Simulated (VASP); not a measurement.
Write the native input for VASP 6.6.1 that does the following.

| Item | Value |
| --- | --- |
| Task | single point |
| Functional | HSE06 |
| Potentials or basis | VASP PAW PBE potentials, release 64 (Zn, S) |
| Cutoff | 520 eV |
| k mesh | 6 × 6 × 6 |
| Occupations | gaussian, width 0.01 eV |
| Spin | no spin polarisation |
| Dipole correction | no |
| Grid for exact exchange (PRECFOCK) | Normal |
| Further INCAR settings | ALGO = Normal; EDIFF = 1e-07; NBANDS = 16 |
| Share of exact exchange | 0.25 |
| Screening parameter | 0.2079 1/Å |

The system is ZnS.

```xyz
2
Lattice="-0.0391 2.6941 2.6941 2.6941 -0.0391 2.6941 2.6550 2.6550 0.0000" Properties=species:S:1:pos:R:3 pbc="T T T"
Zn    1.3275    1.3275    1.3610
S     0.0000    0.0000   -0.0140
```

This cell differs from its parent crystal: shear xy strain -2.9%.

These files were run (other wordings do the same):

POSCAR

```
ZnS
1.0
   -0.0390643855      2.6940955541      2.6940955541
    2.6940955541     -0.0390643855      2.6940955541
    2.6550311686      2.6550311686      0.0000000000
Zn S
1 1
Direct
    0.2525976375      0.2525976375      0.2474023625
   -0.0025976375     -0.0025976375      0.0025976375
```

INCAR.step1

```
PREC = Accurate
ENCUT = 520
EDIFF = 1E-5
ISMEAR = 0
SIGMA = 0.01
LREAL = F
LASPH = T
NELM = 60
ALGO = Normal
ISIF = 2
LWAVE = T
GGA = PE
NBANDS = 16
KPAR = 2
```

INCAR.step2

```
PREC = Accurate
ENCUT = 520
EDIFF = 1E-7
ISMEAR = 0
SIGMA = 0.01
LREAL = F
LASPH = T
NELM = 60
ALGO = Normal
ISIF = 2
LWAVE = F
LCHARG = T
GGA = PE
LHFCALC = T
HFSCREEN = 0.2079
PRECFOCK = Normal
LVHAR = T
ISTART = 1
NBANDS = 16
KPAR = 2
```

KPOINTS

```
regular mesh
0
Gamma
  6 6 6
```

Potentials or basis: VASP PAW PBE potentials, release 64 (Zn, S).

Run with:

```sh
$ cat potpaw_PBE.64/Zn/POTCAR potpaw_PBE.64/S/POTCAR > POTCAR
$ cp INCAR.step1 INCAR
$ mpirun -np 2 vasp_std > vasp.out
$ cp INCAR.step2 INCAR
$ mpirun -np 2 vasp_std > vasp.out
```

Results of the run:

The pressure is 1.7 GPa, the largest force is 0.006 eV/Å and the band gap on the k mesh is 3.27 eV.

Caveat: the cell differs from its parent crystal (shear xy strain -2.9%); the PAW data sets were made with another functional, which shifts forces and pressure a little.

It took 80 min on 2 MPI ranks on Intel(R) Xeon(R) Platinum 8259CL CPU @ 2.50GHz (Skylake/Cascade Lake), with other jobs on the host, peak memory 0.28 GiB a rank.
